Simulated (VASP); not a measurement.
A run of VASP 6.6.1 is set up as follows.

INCAR

```
SYSTEM = SiO2
PREC = Accurate
ENCUT = 600
EDIFF = 1E-6
ISMEAR = 0
SIGMA = 0.05
LREAL = .FALSE.
LASPH = .TRUE.
NELM = 120
ALGO = Normal
ISIF = 2
LWAVE = .FALSE.
LCHARG = .FALSE.
GGA = PE
NBANDS = 25
GGA_COMPAT = .FALSE.
```

KPOINTS

```
Automatic mesh
0
G
  6 6 6
  0 0 0
```

The input POSCAR:

```
SiO2
1.0
   -2.5133693064      2.5133693064      3.6893905427
    2.5133693064     -2.5133693064      3.6893905427
    2.5133693064      2.5133693064     -3.6893905427
Si O
2 4
Direct
    0.0000000000      0.0000000000      0.0000000000
    0.7500000000      0.2500000000      0.5000000000
    0.9700544995      0.6595939186      0.8565858057
    0.3750000000      0.2170112748      0.3420112748
    0.7829887252      0.1250000000      0.1579887252
    0.8750000000      0.0329887252      0.6579887252
```

Potentials or basis: VASP PAW PBE potentials, release 64 (Si, O).

Launch:

```console
$ cat potpaw_PBE.64/Si/POTCAR potpaw_PBE.64/O/POTCAR > POTCAR
$ mpirun -np 1 vasp_std > vasp.out
```

(1) What does it give for the pressure?

(2) Predict the largest force.

(3) What does it give for the band gap on the k mesh?

Results:

(1) 3.5 GPa.

(2) 9.401 eV/Å.

(3) 5.62 eV.

Caveat: the cell stands under pressure; forces of over 1 eV/Å act on the atoms, so gaps and moduli don't describe the material at rest.

Time and hardware: the PBE single point behind this (6 atoms in its input) took 6.4 min on one MPI rank of virtual AMD Turin. The host was shared with other jobs.
